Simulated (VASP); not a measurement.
Write the native input for VASP 6.6.1 that does the following.

```yaml
Task: relaxation of cell and atoms
Functional: PBE
Potentials_or_basis: VASP PAW PBE potentials, release 64 (Hf_pv, N)
Cutoff: 600 eV
k_mesh: 16 × 16 × 16
Occupations: gaussian, width 0.1 eV
Spin: no spin polarisation
Dipole_correction: no
Further_INCAR_settings: ALGO = Normal; EDIFF = 1e-07; IBRION = 2; EDIFFG = -0.002; NSW = 100; ISIF = 3
```

The structure of HfN lies in POSCAR:

```
HfN
1.0
    0.0000000000      2.2749328002      2.2749328002
    2.2749328002      0.0000000000      2.2749328002
    2.2749328002      2.2749328002      0.0000000000
Hf N
1 1
Direct
    0.0000000000      0.0000000000      0.0000000000
    0.5000000000      0.5000000000      0.5000000000
```

The input as run:

INCAR

```
SYSTEM = HfN
ALGO = Normal ; EDIFF = 1E-7
EDIFFG = -0.002 ; ENCUT = 600
GGA = PE ; GGA_COMPAT = .FALSE.
IBRION = 2 ; ISIF = 3
ISMEAR = 0 ; LASPH = .TRUE.
LCHARG = .FALSE. ; LREAL = .FALSE.
LWAVE = .FALSE. ; NELM = 120
NELMIN = 4 ; NSW = 100
PREC = Accurate ; SIGMA = 0.1
```

KPOINTS

```
k-points
0
G
  16 16 16
  0 0 0
```

Potentials or basis: VASP PAW PBE potentials, release 64 (Hf_pv, N).

The run is started by

```bash
$ cat potpaw_PBE.64/Hf_pv/POTCAR potpaw_PBE.64/N/POTCAR > POTCAR
$ mpirun -np 1 vasp_std > vasp.out
```

It gave:

```json
{
  "Relaxed volume": "11.65 Å³/atom",
  "Relaxed cell": "a = 3.206 Å, b = 3.206 Å, c = 3.206 Å, α = 60.00°, β = 60.00°, γ = 60.00°",
  "Space group after relaxing (to 0.1 Å)": "Fm-3m (No. 225)",
  "Energy gained by relaxing": "1.1 meV/atom",
  "Ionic steps": "3",
  "Pressure after relaxing": "0.0 GPa",
  "Band gap on the k mesh": "zero (an odd number of electrons rules out a gap without spin polarisation)"
}
```

Caveat: spin-orbit coupling is left out, which moves the levels of the heavy elements; an odd number of electrons without spin polarisation forces a metal; a magnetic or distorted state may lie lower.

It took 110 s on 1 thread of Intel Xeon 8481C, on a shared host, peak memory 0.21 GiB.
